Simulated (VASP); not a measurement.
# HClF2 (P6/mmm) in VASP: further runs

The runs below take HClF2 through single point, with PBE+D3(BJ).

Everything below comes from runs of VASP 6.6.1. Logs are shortened: lines on timing, memory, paths and dates and some standing lists are left out, and cuts for length are marked.

### 1 The cell of the first run

Symmetry: P6/mmm, No. 191, hexagonal system. Conventional cell: a = 3.676 Å, b = 3.676 Å, c = 6.048 Å, α = 90.00°, β = 90.00°, γ = 120.00°. Within 1.5 Å of H (site symmetry 6/mmm) lie 2 F at 1.13 Å. Within 2.5 Å of Cl (site symmetry 6/mmm) lie 2 F at 1.89 Å. F (site symmetry 6mm) has 1 H at 1.13 Å within 1.5 Å.

### 2 Single point, PBE+D3(BJ) (17.69 Å³/atom)

INCAR reads:

```
SYSTEM = HClF2
PREC     = Accurate       ! precision mode
ENCUT    = 520            ! plane-wave cutoff, eV
EDIFF    = 1E-6           ! SCF threshold, eV
ISMEAR   = 0              ! smearing method
SIGMA    = 0.02           ! smearing width, eV
LREAL    = .False.        ! projectors in reciprocal space
LASPH    = .True.         ! aspherical terms in the spheres
NELM     = 80             ! most SCF steps
ALGO     = Normal         ! electronic algorithm
ISIF     = 2              ! what is computed and relaxed
LWAVE    = .False.        ! write WAVECAR
LCHARG   = .False.        ! write CHGCAR
GGA      = PE             ! functional
IVDW     = 12             ! dispersion correction
NBANDS   = 19             ! bands
```

KPOINTS reads:

```
regular mesh
0
Gamma
  12 12 6
  0 0 0
```

POSCAR reads:

```
HClF2
1.0
    3.6759164387      0.0000000000      0.0000000000
   -1.8379582193      3.1834370181      0.0000000000
    0.0000000000      0.0000000000      6.0484615557
H Cl F
1 1 2
Direct
    0.0000000000      0.0000000000      0.5000000000
    0.0000000000      0.0000000000      0.0000000000
    0.0000000000      0.0000000000      0.3128098519
    0.0000000000      0.0000000000      0.6871901481
```

Potentials or basis: VASP PAW PBE potentials, release 64 (H, Cl, F).

On the command line:

```console
cat potpaw_PBE.64/H/POTCAR potpaw_PBE.64/Cl/POTCAR potpaw_PBE.64/F/POTCAR > POTCAR
mpirun -np 1 vasp_std > vasp.out
```

OUTCAR:

```text
SYSTEM = HClF2
   PREC = Accurate
   ENCUT = 520
   EDIFF = 1E-6
   ISMEAR = 0
   LREAL = .False.
   LASPH = .True.
   NELM = 80
   ISIF = 2
   GGA = PE
   IVDW = 12
 IVDW          = 12

 ion  position               nearest neighbor table
   1  0.000  0.000  0.500-   3 1.13   4 1.13
   2  0.000  0.000  0.000-   3 1.89   4 1.89
   3  0.000  0.000  0.313-   1 1.13   2 1.89
   4  0.000  0.000  0.687-   1 1.13   2 1.89

  LATTYP: Found a hexagonal cell.
 ALAT       =     3.6759164387
 C/A-ratio  =     1.6454295566

  Lattice vectors:

 A1 = (   3.6759164387,   0.0000000000,   0.0000000000)
 A2 = (  -1.8379582193,   3.1834370181,   0.0000000000)
 A3 = (   0.0000000000,   0.0000000000,   6.0484615557)

Analysis of symmetry for initial positions (statically):
=====================================================================
 Subroutine PRICEL returns:
 Original cell was already a primitive cell.

 Routine SETGRP: Setting up the symmetry group for a
 hexagonal supercell.

 Subroutine GETGRP returns: Found 24 space group operations
 (whereof 24 operations were pure point group operations)
 out of a pool of 24 trial point group operations.

The static configuration has the point symmetry D_6h.

Analysis of symmetry for dynamics (positions and initial velocities):
=====================================================================
 Subroutine PRICEL returns:
 Original cell was already a primitive cell.

 Routine SETGRP: Setting up the symmetry group for a
 hexagonal supercell.

 Subroutine GETGRP returns: Found 24 space group operations
 (whereof 24 operations were pure point group operations)
 out of a pool of 24 trial point group operations.

The dynamic configuration has the point symmetry D_6h.

 Subroutine INISYM returns: Found 24 space group operations
 (whereof 24 operations are pure point group operations),
 and found     1 'primitive' translations

----------------------------------------------------------------------------------------

                                     Primitive cell

  volume of cell :      70.7794

  direct lattice vectors                    reciprocal lattice vectors
     3.675916439  0.000000000  0.000000000     0.272041004  0.157062947  0.000000000
[... 88 lines left out ...]
   ENCUT  =  520.0 eV  38.22 Ry    6.18 a.u.   6.83  6.83 11.25*2*pi/ulx,y,z
   NELM   =     80;   NELMIN=  2; NELMDL= -5     # of ELM steps
   EDIFF  = 0.1E-05   stopping-criterion for ELM
   LREAL  =      F    real-space projection
   EDIFFG = 0.1E-04   stopping-criterion for IOM
   NSW    =      0    number of steps for IOM
   IBRION =     -1    ionic relax: 0-MD 1-quasi-New 2-CG
   NFREE  =      0    steps in history (QN), initial steepest desc. (CG)
   ISIF   =      2    stress and relaxation
   ISYM   =      2    0-nonsym 1-usesym 2-fastsym
   POTIM  = 0.5000    time-step for ionic-motion
   TEBEG  =    0.0;   TEEND  =   0.0 temperature during run
   PSTRESS=    0.0 pullay stress
   NELECT =      22.0000    total number of electrons
   NUPDOWN=      -1.0000    fix difference up-down
   EMIN   =  10.00;   EMAX   =-10.00  energy-range for DOS
   EFERMI =   0.00;   METHOD = LEGACY
   ISMEAR =     0;   SIGMA  =   0.02  broadening in eV -4-tet -1-fermi 0-gaus
   EFERMI_NEDOS =   21; number of points for ismear=-14 and -15
   IALGO  =     38    algorithm
   IMIX   =      4    mixing-type and parameters
     AMIX     =   0.40;   BMIX     =  1.00
     AMIX_MAG =   1.60;   BMIX_MAG =  1.00
  volume/ion in A,a.u.               =      17.69       119.41
  Fermi-wavevector in a.u.,A,eV,Ry     =   1.108954  2.095619 16.732153  1.229779
  Thomas-Fermi vector in A             =   2.245487
   LORBIT       =      0    0 simple, 1 ext, 2 COOP (PROOUT), +10 PAW based schemes
   GGA     = PE    functional components
   LHFCALC =     F    Hartree Fock is set to
   AEXX    =    0.0000 exact exchange contribution
   IVDW    =    12    specifies the selected vdW correction
   LEPSILON=     F    determine dielectric tensor
   LRPA    =     F    only Hartree local field effects (RPA)
 non-spin polarized calculation
 Gauss-broadening in eV      SIGMA  =   0.02
  energy-cutoff  :      520.00
  volume of cell :       70.78
 maximum number of plane-waves:      1929
 NGX is ok and might be reduce to    28

 number of electron      21.9999990 magnetization

 Free energy of the ion-electron system (eV)
  ---------------------------------------------------
  ext. energy  EPLUGINS =         0.00000000
  ---------------------------------------------------
  free energy    TOTEN  =       -11.71693071 eV

  energy without entropy =      -11.71693071  energy(sigma->0) =      -11.71693071

 E-fermi :  -2.5179     XC(G=0):  -7.1549

 val. band max:       -2.6854804541   @ k =   0.0000   0.0000   0.5000
 cond. band min:      -1.6124682055   @ k =   0.0000   0.0000   0.5000
 fundamental gap:      1.0730122485
 Fermi energy:        -2.5178896920

 k-point     1 :       0.0000    0.0000    0.0000
  band No.  band energies     occupation
      1     -26.3139      2.00000
      2     -25.1440      2.00000
      3     -17.2296      2.00000
      4      -9.5915      2.00000
      5      -9.2964      2.00000
      6      -6.3242      2.00000
[... 505 lines left out ...]
      6      -6.8007      2.00000
[... 11 lines left out ...]
     18      11.7816      0.00000
     19      12.7600      0.00000

 [... further k-points ...]

------------------------ aborting loop because EDIFF is reached ----------------------------------------

 Edisp (eV)   -0.20158

 E8    (eV) :    -0.0542

  FORCE on cell =-STRESS in cart. coord.  units (eV):
  Direction    XX          YY          ZZ          XY          YZ          ZX
  --------------------------------------------------------------------------------------
  -------------------------------------------------------------------------------------
  Total       0.03319     0.03319     0.03616     0.00000     0.00000     0.00000
  in kB       0.75139     0.75139     0.81845     0.00000     0.00000     0.00000
  external pressure =        0.77 kB  Pullay stress =        0.00 kB

 VOLUME and BASIS-vectors are now :
 -----------------------------------------------------------------------------
  energy-cutoff  :      520.00
  volume of cell :       70.78
      direct lattice vectors                 reciprocal lattice vectors
     3.675916439  0.000000000  0.000000000     0.272041004  0.157062947  0.000000000
    -1.837958219  3.183437018  0.000000000     0.000000000  0.314125894  0.000000000
     0.000000000  0.000000000  6.048461556     0.000000000  0.000000000  0.165331298

 POSITION                                       TOTAL-FORCE (eV/Angst)
 -----------------------------------------------------------------------------------
      0.00000      0.00000      3.02423         0.000000      0.000000      0.000000
      0.00000      0.00000      0.00000         0.000000      0.000000      0.000000
      0.00000      0.00000      1.89202        -0.000000      0.000000     -0.083679
      0.00000      0.00000      4.15644        -0.000000     -0.000000      0.083679
 -----------------------------------------------------------------------------------
    total drift:                               -0.000000     -0.000000      0.000000

  FREE ENERGIE OF THE ION-ELECTRON SYSTEM (eV)
  ---------------------------------------------------
  free  energy   TOTEN  =       -11.9185067370 eV

  energy  without entropy=      -11.9185067370  energy(sigma->0) =      -11.91850674
```

Run time: 39 s. Hardware: 1 thread of Intel Xeon 6975P-C (Granite Rapids), shared host; peak memory 0.24 GiB.

Results:

```yaml
Free_energy: -11.9185 eV
Pressure: 0.1 GPa
Largest_force: 0.084 eV/Å
Band_gap_on_the_k_mesh: 1.07 eV
Dispersion_energy_per_atom: -0.050 eV
```

Forces on the atoms (eV/Å):
```
H    0.000  0.000  0.000
Cl   0.000  0.000  0.000
F    0.000  0.000 -0.084
F    0.000  0.000  0.084
```

A k mesh can miss the band edges.

### 3 Single point, PBE+D3(BJ) (18.26 Å³/atom)

This run uses another cell than the first one, of 18.26 Å³/atom.

INCAR reads:

```
SYSTEM = HClF2
ALGO = Normal ; EDIFF = 1E-6
ENCUT = 520 ; GGA = PE
ISIF = 2 ; ISMEAR = 0
IVDW = 12 ; LASPH = .TRUE.
LCHARG = .FALSE. ; LREAL = .FALSE.
LWAVE = .FALSE. ; NBANDS = 19
NELM = 60 ; PREC = Accurate
SIGMA = 0.02
```

KPOINTS reads:

```
k-points
0
G
  12 12 6
  0 0 0
```

POSCAR reads:

```
HClF2
1.0
    3.7331780305      0.0000000000      0.0000000000
   -1.8665890152      3.2330270112      0.0000000000
    0.0000000000      0.0000000000      6.0514947845
H Cl F
1 1 2
Direct
    0.0000000000      0.0000000000      0.5000000000
    0.0000000000      0.0000000000      0.0000000000
    0.0000000000      0.0000000000      0.3128186791
    0.0000000000      0.0000000000      0.6871813209
```

Potentials or basis: VASP PAW PBE potentials, release 64 (H, Cl, F).

On the command line:

```console
cat potpaw_PBE.64/H/POTCAR potpaw_PBE.64/Cl/POTCAR potpaw_PBE.64/F/POTCAR > POTCAR
mpirun -np 1 vasp_std > vasp.out
```

OUTCAR:

```text
SYSTEM = HClF2
   EDIFF = 1E-6
   ENCUT = 520
   GGA = PE
   ISIF = 2
   ISMEAR = 0
   IVDW = 12
   LASPH = .TRUE.
   LREAL = .FALSE.
   NELM = 60
   PREC = Accurate
 IVDW          = 12

 ion  position               nearest neighbor table
   1  0.000  0.000  0.500-   3 1.13   4 1.13
   2  0.000  0.000  0.000-   3 1.89   4 1.89
   3  0.000  0.000  0.313-   1 1.13   2 1.89
   4  0.000  0.000  0.687-   1 1.13   2 1.89

  LATTYP: Found a hexagonal cell.
 ALAT       =     3.7331780305
 C/A-ratio  =     1.6210035351

  Lattice vectors:

 A1 = (   3.7331780305,   0.0000000000,   0.0000000000)
 A2 = (  -1.8665890152,   3.2330270112,   0.0000000000)
 A3 = (   0.0000000000,   0.0000000000,   6.0514947845)

Analysis of symmetry for initial positions (statically):
=====================================================================
 Subroutine PRICEL returns:
 Original cell was already a primitive cell.

 Routine SETGRP: Setting up the symmetry group for a
 hexagonal supercell.
[... 168 lines left out ...]
  free energy    TOTEN  =       -11.72870970 eV

  energy without entropy =      -11.72870970  energy(sigma->0) =      -11.72870970

 E-fermi :  -2.7340     XC(G=0):  -7.0217

 val. band max:       -2.8964582850   @ k =   0.0000   0.0000   0.5000
 cond. band min:      -1.7587775431   @ k =   0.0000   0.0000   0.5000
 fundamental gap:      1.1376807419
 Fermi energy:        -2.7339632965

 k-point     1 :       0.0000    0.0000    0.0000
  band No.  band energies     occupation
      1     -26.4520      2.00000
      2     -25.2865      2.00000
      3     -17.3629      2.00000
      4      -9.7323      2.00000
      5      -9.4364      2.00000
      6      -6.4975      2.00000
[... 505 lines left out ...]
      6      -6.9271      2.00000
[... 11 lines left out ...]
     18      11.5318      0.00000
     19      12.4913      0.00000

 [... further k-points ...]

------------------------ aborting loop because EDIFF is reached ----------------------------------------

 Edisp (eV)   -0.19325

 E8    (eV) :    -0.0516

  FORCE on cell =-STRESS in cart. coord.  units (eV):
  Direction    XX          YY          ZZ          XY          YZ          ZX
  --------------------------------------------------------------------------------------
  -------------------------------------------------------------------------------------
  Total      -0.04083    -0.04083    -0.03848    -0.00000    -0.00000     0.00000
  in kB      -0.89576    -0.89576    -0.84412    -0.00000    -0.00000     0.00000
  external pressure =       -0.88 kB  Pullay stress =        0.00 kB

 VOLUME and BASIS-vectors are now :
 -----------------------------------------------------------------------------
  energy-cutoff  :      520.00
  volume of cell :       73.04
      direct lattice vectors                 reciprocal lattice vectors
     3.733178030  0.000000000  0.000000000     0.267868286  0.154653827  0.000000000
    -1.866589015  3.233027011  0.000000000     0.000000000  0.309307654  0.000000000
     0.000000000  0.000000000  6.051494785     0.000000000  0.000000000  0.165248428

 POSITION                                       TOTAL-FORCE (eV/Angst)
 -----------------------------------------------------------------------------------
      0.00000      0.00000      3.02575         0.000000      0.000000      0.000000
      0.00000      0.00000      0.00000         0.000000      0.000000      0.000000
      0.00000      0.00000      1.89302        -0.000000      0.000000     -0.083781
      0.00000      0.00000      4.15847         0.000000     -0.000000      0.083781
 -----------------------------------------------------------------------------------
    total drift:                               -0.000000     -0.000000      0.000000

  FREE ENERGIE OF THE ION-ELECTRON SYSTEM (eV)
  ---------------------------------------------------
  free  energy   TOTEN  =       -11.9219614750 eV

  energy  without entropy=      -11.9219614750  energy(sigma->0) =      -11.92196147
```

stdout:

```text
POSCAR found type information on POSCAR H ClF
 POSCAR found :  3 types and       4 ions
 scaLAPACK will be used
 LDA part: xc-table for (Slater+PW92), standard interpolation
 POSCAR, INCAR and KPOINTS ok, starting setup
 FFT: planning ... GRIDC
 FFT: planning ... GRID_SOFT
 FFT: planning ... GRID
 WAVECAR not read
 entering main loop
```

It took 42 s on 1 thread of Intel Xeon 6975P-C (Granite Rapids), shared host; peak memory 0.24 GiB.

What came out:

| Quantity | Value |
| --- | --- |
| Free energy | -11.9220 eV |
| Pressure | -0.1 GPa |
| Largest force | 0.084 eV/Å |
| Band gap on the k mesh | 1.14 eV |
| Dispersion energy per atom | -0.048 eV |

Forces on the atoms (eV/Å):
```
H    0.000  0.000  0.000
Cl   0.000  0.000  0.000
F    0.000  0.000 -0.084
F    0.000  0.000  0.084
```

A k mesh can miss the band edges.

### 4 Single point, PBE+D3(BJ)

This run uses another cell than the first one, of 18.82 Å³/atom.

INCAR reads:

```
PREC = Accurate
ENCUT = 520
EDIFF = 1E-7
ISMEAR = 0
SIGMA = 0.02
LREAL = False
LASPH = True
NELM = 80
ALGO = Normal
ISIF = 2
LWAVE = False
LCHARG = False
GGA = PE
IVDW = 12
NBANDS = 19
```

KPOINTS reads:

```
regular mesh
0
Gamma
  12 12 6
```

POSCAR reads:

```
HClF2
1.0
    3.7897615681      0.0000000000      0.0000000000
   -1.8948807840      3.2820297922      0.0000000000
    0.0000000000      0.0000000000      6.0537510475
H Cl F
1 1 2
Direct
    0.0000000000      0.0000000000      0.5000000000
    0.0000000000      0.0000000000      0.0000000000
    0.0000000000      0.0000000000      0.3128112326
    0.0000000000      0.0000000000      0.6871887674
```

On the command line:

```console
cat potpaw_PBE.64/H/POTCAR potpaw_PBE.64/Cl/POTCAR potpaw_PBE.64/F/POTCAR > POTCAR
mpirun -np 1 vasp_std > vasp.out
```

It took 43 s on 1 thread of Intel Xeon 6975P-C (Granite Rapids), shared host; peak memory 0.25 GiB.

It converged, with:

| Quantity | Value |
| --- | --- |
| Free energy | -11.9232 eV |
| Pressure | -0.2 GPa |
| Largest force | 0.081 eV/Å |
| Band gap on the k mesh | 1.20 eV |
| Dispersion energy per atom | -0.046 eV |

Forces on the atoms (eV/Å):
```
H    0.000  0.000  0.000
Cl   0.000  0.000  0.000
F    0.000  0.000 -0.081
F    0.000  0.000  0.081
```

Levels at points of the mesh, in eV from the valence-band top:
| k point | band 8 | band 9 | band 10 | band 11 | band 12 | band 13 | band 14 | band 15 |
| --- | --- | --- | --- | --- | --- | --- | --- | --- |
| (0.00, 0.00, 0.00) | -2.75 | -2.75 | -0.13 | -0.13 | 3.11 | 6.39 | 9.41 | 10.54 |
| (0.50, 0.00, 0.00) | -3.01 | -2.80 | -1.11 | -0.35 | 3.28 | 9.24 | 9.98 | 11.34 |
| (0.00, 0.00, 0.50) | -3.18 | -3.07 | 0.00 | 0.00 | 1.20 | 7.36 | 7.62 | 13.29 |
| (0.50, 0.00, 0.50) | -3.29 | -3.02 | -0.87 | -0.21 | 1.44 | 9.74 | 9.93 | 10.83 |

### 5 Summary

```tsv
cell	gap on the mesh (eV)	pressure (GPa)	largest force (eV/Å)
a = 3.676, b = 3.676, c = 6.048 Å, angles 90.0, 90.0, 120.0°, 4 atoms	1.07	0.1	0.08
a = 3.733, b = 3.733, c = 6.051 Å, angles 90.0, 90.0, 120.0°, 4 atoms	1.14	-0.1	0.08
a = 3.790, b = 3.790, c = 6.054 Å, angles 90.0, 90.0, 120.0°, 4 atoms	1.20	-0.2	0.08
```

Alike in all rows: task single point; level PBE+D3(BJ); potentials or basis VASP PAW PBE potentials, release 64 (H, Cl, F); no spin polarisation; k mesh 12 × 12 × 6; cutoff (eV) 520; smearing gaussian 0.02 eV.

Total energies depend on the potentials used, so only differences within one code and one set of settings carry meaning.
